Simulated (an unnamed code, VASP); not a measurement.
**One calculation of CeHf3O8, two programs**

```
Ce Hf O
1.0
     3.47870   -3.51453    0.00000
     3.47870    3.51453    0.00000
     0.00000    0.00000    6.67758
Ce Hf O
1 3 8
Direct
  0.50000 0.50000 0.50000
  0.00000 0.00000 0.75633
  0.00000 0.00000 0.24367
  0.50000 0.50000 0.00000
  0.80565 0.19435 0.00000
  0.81822 0.18178 0.50000
  0.69895 0.69895 0.76670
  0.69895 0.69895 0.23330
  0.30105 0.30105 0.76670
  0.30105 0.30105 0.23330
  0.19435 0.80565 0.00000
  0.18178 0.81822 0.50000
```

Alike in both runs: functional PBE; k mesh 6 × 6 × 4; occupations gaussian, width 0.02 eV; no spin polarisation.

The unnamed code relaxed the structure, and its values are those at the end. VASP's run is a single point on that final structure, the one shown.

|  | VASP | unnamed code |
| --- | --- | --- |
| version | VASP 6.6.1 | unnamed code |
| potentials or method | VASP PAW PBE potentials, release 64 (Ce, Hf_pv, O) | scalar-relativistic, plane waves, PAW |
| plane-wave cutoff (eV) | 520 | 420 |
| valence electrons in the cell | 90 | 138 |

```tsv
	VASP	unnamed code	unnamed code less VASP
gap on the k mesh at the Fermi level (eV)	1.74	1.81	+0.065
least direct gap on the mesh (eV)	1.78	1.84	+0.065
pressure (GPa)	-1.9	0.0	+1.90
rms of the force components (eV/Å)	0.057	0.003	-0.0540
```

VASP's potentials hold 90 valence electrons a cell and the unnamed code's 138, so a difference there can come from the potentials and not from the codes.

Neither program's run includes spin-orbit coupling.

How long it took:

- unnamed code: 151 s of wall time on 1 thread of an Intel Xeon at 2.7 GHz, started by `dft run input.yaml --threads 1 --pin off --max-ram 2560MiB --backend cpu --events-out ev --progress --plain --runs-dir out`.

Each time is that of a single run on a host shared with other jobs, which can slow it. The unnamed code's time covers its whole relaxation, of 4 steps. The unnamed code was a development build.
